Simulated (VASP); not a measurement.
Wanted: the native input for a VASP 6.6.1 run.

```
Task                   : single point
Functional             : PBE
Potentials or basis    : VASP PAW PBE potentials, release 64 (Cs_sv, Br)
Cutoff                 : 500 eV
k mesh                 : 6 × 6 × 6
Occupations            : gaussian, width 0.02 eV
Spin                   : no spin polarisation
Dipole correction      : no
Further INCAR settings : ALGO = Normal; EDIFF = 1e-06; NBANDS = 15
```

The structure of CsBr lies in POSCAR:

```
CsBr
1.0
    4.2062056734      0.0000000000      0.0000000000
    0.0000000000      4.2062056734      0.0000000000
    0.0000000000      0.0000000000      4.2062056734
Cs Br
1 1
Direct
    0.0000000000      0.0000000000      0.0000000000
    0.5000000000      0.5000000000      0.5000000000
```

This cell differs from its parent crystal: volume scaled by 0.88.

One way to write it, as run:

INCAR

```
SYSTEM = CsBr
ALGO = Normal
EDIFF = 1E-6
ENCUT = 500
GGA = PE
GGA_COMPAT = .False.
ISIF = 2
ISMEAR = 0
LASPH = .True.
LCHARG = .False.
LREAL = .False.
LWAVE = .False.
NBANDS = 15
NELM = 120
PREC = Accurate
SIGMA = 0.02
```

KPOINTS

```
k-points
0
Gamma
  6 6 6
  0 0 0
```

Potentials or basis: VASP PAW PBE potentials, release 64 (Cs_sv, Br).

The run is started by

```sh
$ cat potpaw_PBE.64/Cs_sv/POTCAR potpaw_PBE.64/Br/POTCAR > POTCAR
$ mpirun -np 1 vasp_std > vasp.out
```

It gave:

- Pressure: 2.2 GPa
- Band gap on the k mesh: 4.74 eV, direct

Caveat: spin-orbit coupling is left out, which moves the levels of the heavy elements.

Run time: 7.8 s on 1 thread of Intel(R) Xeon(R) 6975P-C (Granite Rapids) (shared host), peak memory 0.18 GiB.
